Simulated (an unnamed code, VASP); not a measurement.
**Two plane-wave programs on PtS2**

```
CELL_PARAMETERS angstrom
6.22148 0.00000 0.00000
-3.11074 5.38796 0.00000
0.00000 0.00000 23.80000
ATOMIC_POSITIONS crystal
S 0.66667 0.66667 0.58574
S 0.33529 0.99722 0.58573
S 0.00473 0.33527 0.58573
S 0.33575 0.33159 0.68733
S 0.00057 0.66620 0.68733
S 0.67036 0.00137 0.68733
Pt 0.33556 0.66639 0.63705
Pt 0.00223 0.99972 0.63625
Pt 0.66889 0.33305 0.63612
```

Alike in both runs: task single point; functional PBEsol; k mesh 6 × 6 × 1; occupations gaussian, width 0.04 eV; no spin polarisation.

|  | VASP | unnamed code |
| --- | --- | --- |
| version | VASP 6.6.1 | unnamed code |
| potentials or method | VASP PAW PBE potentials, release 64 (S, Pt) | scalar-relativistic, plane waves, PAW |
| plane-wave cutoff (eV) | 400 | 420 |
| valence electrons in the cell | 66 | 90 |

|  | VASP | unnamed code | unnamed code less VASP |
| --- | --- | --- | --- |
| gap on the k mesh at the Fermi level (eV) | 1.75 | 1.74 | -0.008 |
| least direct gap on the mesh (eV) | 1.85 | 1.85 | -0.008 |
| rms of the force components (eV/Å) | 0.158 | 0.148 | -0.0091 |

VASP's potentials were made for PBE, not for PBEsol, and the unnamed code warns of the same on its side. VASP's potentials hold 66 valence electrons a cell and the unnamed code's 90, so a difference there can come from the potentials and not from the codes. The unnamed code's warnings: near symmetry operation missed by atoms.

Spin-orbit coupling is off throughout.

Run times:

- unnamed code: 37 s of wall time on 4 threads of an Intel Xeon at 2.7 GHz, started by `dft run input.yaml --threads 4 --pin off --max-ram 12288MiB --backend cpu --events-out ev --progress --plain --runs-dir out`.

Each time is that of a single run on a shared host, so it is rough. A run may also have computed things that aren't shown. The unnamed code was a development build. These times show the scale of the cost.
